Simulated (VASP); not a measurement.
# Hf (Fm-3m) in VASP: single point with PBEsol

Aim: the single point of Hf with PBEsol.

All numbers are computed with VASP 6.6.1; they aren't measurements. Logs are shortened: lines on timing, memory, paths and dates and some standing lists are left out, and cuts for length are marked.

### Step 1. The cell of the first run

Symmetry: Fm-3m, No. 225, cubic system. Conventional cell: a = 4.418 Å, b = 4.418 Å, c = 4.418 Å, α = 90.00°, β = 90.00°, γ = 90.00°. Hf (site symmetry m-3m) has 12 Hf at 3.12 Å within 4.1 Å.

This isn't the form of Hf at room conditions, which is hcp.

### Step 2. Single point, PBEsol

File INCAR:

```
SYSTEM = Hf
PREC = Accurate
ENCUT = 500
EDIFF = 1E-6
ISMEAR = 0
SIGMA = 0.1
LREAL = .FALSE.
LASPH = .TRUE.
NELM = 120
ALGO = Normal
ISIF = 2
LWAVE = .FALSE.
LCHARG = .FALSE.
GGA = PS
NBANDS = 11
GGA_COMPAT = .FALSE.
```

File KPOINTS:

```
regular mesh
0
G
  16 16 16
  0 0 0
```

File POSCAR:

```
Hf
1.0
    0.0000000000      2.2088119274      2.2088119274
    2.2088119274      0.0000000000      2.2088119274
    2.2088119274      2.2088119274      0.0000000000
Hf
1
Direct
    0.0000000000      0.0000000000      0.0000000000
```

Potentials or basis: VASP PAW PBE potentials, release 64 (Hf_pv).

Started as:

```sh
> cat potpaw_PBE.64/Hf_pv/POTCAR > POTCAR
> mpirun -np 1 vasp_std > vasp.out
```

OUTCAR:

```text
SYSTEM = Hf
   PREC = Accurate
   ENCUT = 500
   EDIFF = 1E-6
   ISMEAR = 0
   LREAL = .FALSE.
   LASPH = .TRUE.
   NELM = 120
   ISIF = 2
   GGA = PS

 ion  position               nearest neighbor table
   1  0.000  0.000  0.000-

  LATTYP: Found a face centered cubic cell.
 ALAT       =     4.4176238548

  Lattice vectors:

 A1 = (   0.0000000000,   2.2088119274,   2.2088119274)
 A2 = (   2.2088119274,   0.0000000000,   2.2088119274)
 A3 = (   2.2088119274,   2.2088119274,   0.0000000000)

Analysis of symmetry for initial positions (statically):
=====================================================================
 Subroutine PRICEL returns:
 Original cell was already a primitive cell.

 Routine SETGRP: Setting up the symmetry group for a
 face centered cubic supercell.

 Subroutine GETGRP returns: Found 48 space group operations
 (whereof 48 operations were pure point group operations)
 out of a pool of 48 trial point group operations.

The static configuration has the point symmetry O_h .

Analysis of symmetry for dynamics (positions and initial velocities):
=====================================================================
 Subroutine PRICEL returns:
 Original cell was already a primitive cell.

 Routine SETGRP: Setting up the symmetry group for a
 face centered cubic supercell.

 Subroutine GETGRP returns: Found 48 space group operations
 (whereof 48 operations were pure point group operations)
 out of a pool of 48 trial point group operations.

The dynamic configuration has the point symmetry O_h .

 Subroutine INISYM returns: Found 48 space group operations
 (whereof 48 operations are pure point group operations),
 and found     1 'primitive' translations

----------------------------------------------------------------------------------------

                                     Primitive cell

  volume of cell :      21.5529

  direct lattice vectors                    reciprocal lattice vectors
     0.000000000  2.208811927  2.208811927    -0.226366036  0.226366036  0.226366036
     2.208811927  0.000000000  2.208811927     0.226366036 -0.226366036  0.226366036
     2.208811927  2.208811927  0.000000000     0.226366036  0.226366036 -0.226366036

  length of vectors
     3.123731784  3.123731784  3.123731784     0.392077475  0.392077475  0.392077475

  position of ions in fractional coordinates (direct lattice)
     0.000000000  0.000000000  0.000000000

  ion indices of the primitive-cell ions
[... 80 lines left out ...]
   ISIF   =      2    stress and relaxation
   ISYM   =      2    0-nonsym 1-usesym 2-fastsym
   POTIM  = 0.5000    time-step for ionic-motion
   TEBEG  =    0.0;   TEEND  =   0.0 temperature during run
   PSTRESS=    0.0 pullay stress
   NELECT =      10.0000    total number of electrons
   NUPDOWN=      -1.0000    fix difference up-down
   EMIN   =  10.00;   EMAX   =-10.00  energy-range for DOS
   EFERMI =   0.00;   METHOD = LEGACY
   ISMEAR =     0;   SIGMA  =   0.10  broadening in eV -4-tet -1-fermi 0-gaus
   EFERMI_NEDOS =   21; number of points for ismear=-14 and -15
   IALGO  =     38    algorithm
   IMIX   =      4    mixing-type and parameters
     AMIX     =   0.40;   BMIX     =  1.00
     AMIX_MAG =   1.60;   BMIX_MAG =  1.00
  volume/ion in A,a.u.               =      21.55       145.45
  Fermi-wavevector in a.u.,A,eV,Ry     =   1.267378  2.394997 21.854310  1.606246
  Thomas-Fermi vector in A             =   2.400529
   LORBIT       =      0    0 simple, 1 ext, 2 COOP (PROOUT), +10 PAW based schemes
   GGA     = PS    functional components
   LHFCALC =     F    Hartree Fock is set to
   AEXX    =    0.0000 exact exchange contribution
   IVDW    =     0    specifies the selected vdW correction
   LEPSILON=     F    determine dielectric tensor
   LRPA    =     F    only Hartree local field effects (RPA)
 non-spin polarized calculation
 Gauss-broadening in eV      SIGMA  =   0.10
  energy-cutoff  :      500.00
  volume of cell :       21.55
 maximum number of plane-waves:       568
   NGX = 11   NGY = 11   NGZ = 11

 number of electron      10.0000001 magnetization

 Free energy of the ion-electron system (eV)
  ---------------------------------------------------
  ext. energy  EPLUGINS =         0.00000000
  ---------------------------------------------------
  free energy    TOTEN  =       -10.43607957 eV

  energy without entropy =      -10.42723483  energy(sigma->0) =      -10.43165720

 E-fermi :   4.8420     XC(G=0): -11.5645

 val. band max:        4.8318679901   @ k =   0.3125   0.0000   0.0000
 cond. band min:       4.8491911498   @ k =  -0.3125   0.3125   0.0625
 fundamental gap:      0.0173231597
 Fermi energy:         4.8419699461

 k-point     1 :       0.0000    0.0000    0.0000
  band No.  band energies     occupation
      1     -24.9840      2.00000
      2     -24.9840      2.00000
      3     -24.9840      2.00000
      4      -2.5024      2.00000
      5       6.2463      0.00000
      6       6.2463      0.00000
      7       6.2463      0.00000
      8       9.1666      0.00000
      9       9.1666      0.00000
     10      16.3349      0.00000
     11      18.0191      0.00000
[... 309 lines left out ...]
 k-point    24 :      -0.0625    0.0625    0.0000
  band No.  band energies     occupation
      1     -25.0751      2.00000
      2     -25.0103      2.00000
      3     -24.9903      2.00000
      4      -2.1248      2.00000
      5       5.8677      0.00000
      6       6.4207      0.00000
      7       6.4380      0.00000
      8       8.8021      0.00000
      9       9.1528      0.00000
     10      17.1584      0.00000
     11      18.0170      0.00000

 [... further k-points ...]

------------------------ aborting loop because EDIFF is reached ----------------------------------------

  FORCE on cell =-STRESS in cart. coord.  units (eV):
  Direction    XX          YY          ZZ          XY          YZ          ZX
  --------------------------------------------------------------------------------------
  -------------------------------------------------------------------------------------
  Total       -0.0558332     -0.0558332     -0.0558332      0.0000000     -0.0000000      0.0000000
  in kB       -4.1504681     -4.1504681     -4.1504681      0.0000000     -0.0000000      0.0000000
  external PRESSURE =      -4.1504681 kB  Pullay stress =       0.0000000 kB

 VOLUME and BASIS-vectors are now :
 -----------------------------------------------------------------------------
  energy-cutoff  :      500.00
  volume of cell :       21.55
      direct lattice vectors                 reciprocal lattice vectors
     0.000000000  2.208811927  2.208811927    -0.226366036  0.226366036  0.226366036
     2.208811927  0.000000000  2.208811927     0.226366036 -0.226366036  0.226366036
     2.208811927  2.208811927  0.000000000     0.226366036  0.226366036 -0.226366036

 POSITION                                       TOTAL-FORCE (eV/Angst)
 -----------------------------------------------------------------------------------
      0.00000      0.00000      0.00000        -0.000000     -0.000000     -0.000000
 -----------------------------------------------------------------------------------
    total drift:                               -0.000000      0.000000     -0.000000

  FREE ENERGIE OF THE ION-ELECTRON SYSTEM (eV)
  ---------------------------------------------------
  free  energy   TOTEN  =       -10.4360795713 eV

  energy  without entropy=      -10.4272348253  energy(sigma->0) =      -10.43165720
```

It took 20 s on 1 thread of Intel Xeon 8481C, shared host; peak memory 0.16 GiB.

What came out:

```yaml
Free_energy: -10.4361 eV
Pressure: -0.4 GPa
Band_gap_on_the_k_mesh: zero (bands 5 and 6 overlap by 1.80 eV)
```

Caveat: the PAW data sets were made with another functional, which shifts forces and pressure a little; spin-orbit coupling is left out, which moves the levels of the heavy elements.
